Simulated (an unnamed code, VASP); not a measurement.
## One calculation of Os, two programs

The input POSCAR:

```
Os
1.0
    2.7341000000      0.0000000000      0.0000000000
   -1.3670500000      2.3678000565      0.0000000000
    0.0000000000      0.0000000000      4.3197000000
Os
2
Direct
    0.1933333333      0.5966666667      0.1450000000
    0.8066666667      0.4033333333      0.8550000000
```

INCAR.step1

```
PREC = Accurate ; ENCUT = 460
ISMEAR = -1 ; SIGMA = 0.05
LREAL = F ; LASPH = T
NELM = 120 ; NBANDS = 23
GGA = PE ; ALGO = Normal
EDIFF = 1E-5 ; LWAVE = T
LCHARG = F ; GGA_COMPAT = F
```

File INCAR.step2:

```
PREC = Accurate ; ENCUT = 460
EDIFF = 1E-8 ; ISMEAR = -1
SIGMA = 0.05 ; LREAL = F
LASPH = T ; NELM = 120
ALGO = Normal ; ISIF = 2
LWAVE = F ; LCHARG = F
METAGGA = R2SCAN ; LMIXTAU = T
LEFG = T ; NBANDS = 23
ISTART = 1 ; GGA_COMPAT = F
```

Contents of KPOINTS:

```
regular mesh
0
Gamma
  13 13 7
```

Input for the unnamed code:

```yaml
crystal:
  lattice:
    - [2.7341, 0.0, 0.0]
    - [-1.36705, 2.3678000565, 0.0]
    - [0.0, 0.0, 4.3197]
  atoms:
    - { symbol: Os, position: [0.1933333333, 0.5966666667, 0.145] }
    - { symbol: Os, position: [0.8066666667, 0.4033333333, 0.855] }
kpoints:
  mp_grid: { grid: [13, 13, 7] }
scf:
  occupations: { method: fermi_dirac, width: 0.05 }
hamiltonian:
  xc: r2scan
  pseudopotentials: { kind: paw }
output:
  forces: true
  stress: true
  eigenvalues: true
  efg: { contact_densities: true }
  populations: true
```

Change from the starting cell: shortest bond scaled by 0.58, PAW files.

Alike in both runs: task electric field gradients; functional r2SCAN; k mesh 13 × 13 × 7; occupations fermi-dirac, width 0.05 eV; no spin polarisation.

|  | VASP | unnamed code |
| --- | --- | --- |
| version | VASP 6.6.1 | unnamed code |
| potentials or method | VASP PAW PBE potentials, release 64 (Os_sv_GW) | PAW with the unnamed code's default frozen-core files, scalar-relativistic |
| plane-wave cutoff (eV) | 460 | 500 |
| valence electrons in the cell | 32 | 32 |

```csv
,VASP,unnamed code,unnamed code less VASP
rms of the force components (eV/Å),69.497,65.668,-3.8293
size of Vzz on the site where it differs most (V/Å²),681.2,841.5,+160.25
```

VASP's potentials were made for PBE, not for r2SCAN. Atom by atom the forces differ by 3.832 eV/Å (rms over components). With one functional, cell and mesh, what is left measures potentials, basis and numerics.

Spin-orbit coupling is off throughout. Noted on VASP's run: the cell as given lies far from equilibrium.

Cost of the runs:

- unnamed code: 46 s of wall time on 1 thread of an Arm Neoverse N1, started by `dft run input.yaml --threads 1 --pin off --max-ram 2048MiB --backend cpu --events-out ev --progress --plain --runs-dir out`.

Each time is that of a single run on a host shared with other jobs, which can slow it. A run may also have computed things that aren't shown. The unnamed code was a development build.
